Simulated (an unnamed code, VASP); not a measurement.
# Ag: VASP beside the unnamed code

POSCAR

```
Ag
1.0
    2.9300000000      0.0000000000      0.0000000000
   -1.4650000000      2.5374544331      0.0000000000
    0.0000000000      0.0000000000      4.7900000000
Ag
2
Direct
    0.6666666667      0.3333333333      0.7500000000
    0.3333333333      0.6666666667      0.2500000000
```

Contents of INCAR.step1:

```
SYSTEM = Ag
PREC     = Accurate       ! precision mode
ENCUT    = 520            ! plane-wave cutoff, eV
EDIFF    = 1E-5           ! SCF threshold, eV
ISMEAR   = -1             ! smearing method
SIGMA    = 0.05           ! smearing width, eV
LREAL    = .FALSE.        ! projectors in reciprocal space
LASPH    = .TRUE.         ! aspherical terms in the spheres
NELM     = 60             ! most SCF steps
ALGO     = Normal         ! electronic algorithm
ISIF     = 2              ! what is computed and relaxed
LWAVE    = .TRUE.         ! write WAVECAR
NBANDS   = 18             ! bands
GGA      = PE             ! functional
```

File INCAR.step2:

```
SYSTEM = Ag
PREC     = Accurate       ! precision mode
ENCUT    = 520            ! plane-wave cutoff, eV
EDIFF    = 1E-6           ! SCF threshold, eV
ISMEAR   = -1             ! smearing method
SIGMA    = 0.05           ! smearing width, eV
LREAL    = .FALSE.        ! projectors in reciprocal space
LASPH    = .TRUE.         ! aspherical terms in the spheres
NELM     = 60             ! most SCF steps
ALGO     = Normal         ! electronic algorithm
ISIF     = 2              ! what is computed and relaxed
LWAVE    = .FALSE.        ! write WAVECAR
LCHARG   = .TRUE.         ! write CHGCAR
GGA      = PE             ! functional
LHFCALC  = .TRUE.         ! exact exchange
HFSCREEN = 0.2079         ! screening, 1/A
PRECFOCK = Normal       
LELF     = .TRUE.         ! ELF
LVHAR    = .TRUE.       
NBANDS   = 18             ! bands
ISTART   = 1
```

KPOINTS

```
regular mesh
0
G
  5 5 3
  0 0 0
```

Contents of input:

```
crystal:
  lattice:
    - [2.93, 0.0, 0.0]
    - [-1.465, 2.5374544331, 0.0]
    - [0.0, 0.0, 4.79]
  atoms:
    - { symbol: Ag, position: [0.6666666667, 0.3333333333, 0.75] }
    - { symbol: Ag, position: [0.3333333333, 0.6666666667, 0.25] }
hamiltonian:
  xc: hse06
  pseudopotentials: { kind: paw }
kpoints:
  mp_grid: { grid: [5, 5, 3] }
  band_path:
    path:
      - [[0.0, 0.0, 0.0], [0.5, 0.0, 0.0], [0.3333333333, 0.3333333333, 0.0], [0.0, 0.0, 0.0], [0.0, 0.0, 0.5], [0.5, 0.0, 0.5], [0.3333333333, 0.3333333333, 0.5], [0.0, 0.0, 0.5]]
      - [[0.5, 0.0, 0.5], [0.5, 0.0, 0.0]]
      - [[0.3333333333, 0.3333333333, 0.0], [0.3333333333, 0.3333333333, 0.5]]
    npoints: 4
scf:
  occupations: { method: fermi_dirac, width: 0.05 }
  n_extra_bands: 6
output:
  forces: true
  stress: true
  eigenvalues: true
  fatbands: false
  write_density: true
  write_potential: true
  elf: true
  volumetric_format: npy
```

Alike in both runs: functional HSE06; k mesh 5 × 5 × 3; occupations fermi-dirac, width 0.05 eV; no spin polarisation.

|  | VASP | unnamed code |
| --- | --- | --- |
| version | VASP 6.6.1 | unnamed code |
| potentials or method | VASP PAW PBE potentials, release 64 (Ag) | unnamed-code PAW |
| plane-wave cutoff (eV) | 520 | 420 |
| valence electrons in the cell | 22 | 38 |
| task | single point | band structure |

```csv
,VASP,unnamed code,unnamed code less VASP
gap on the k mesh at the Fermi level (eV),none,none,-
pressure (GPa),-0.9,-0.9,-0.02
"traceless stress, the component that is largest in VASP (GPa)",1.36,1.36,+0.002
```

A gap of «none» marks a metal or a gap that the smearing closes. With one functional, cell and mesh, what is left measures potentials, basis and numerics. VASP's potentials hold 22 valence electrons a cell and the unnamed code's 38, so a difference there can come from the potentials and not from the codes.

The k mesh is coarse, so the values compare programs but aren't converged.

How long it took:

- unnamed code: 15 s of wall time on 1 NVIDIA H100 GPU, with 2 threads of an AMD EPYC 7R13 (Zen 3).

Each time is that of a single run on a shared host, so it is rough. A run may also have computed things that aren't shown. The unnamed code was a development build. These times show the scale of the cost.
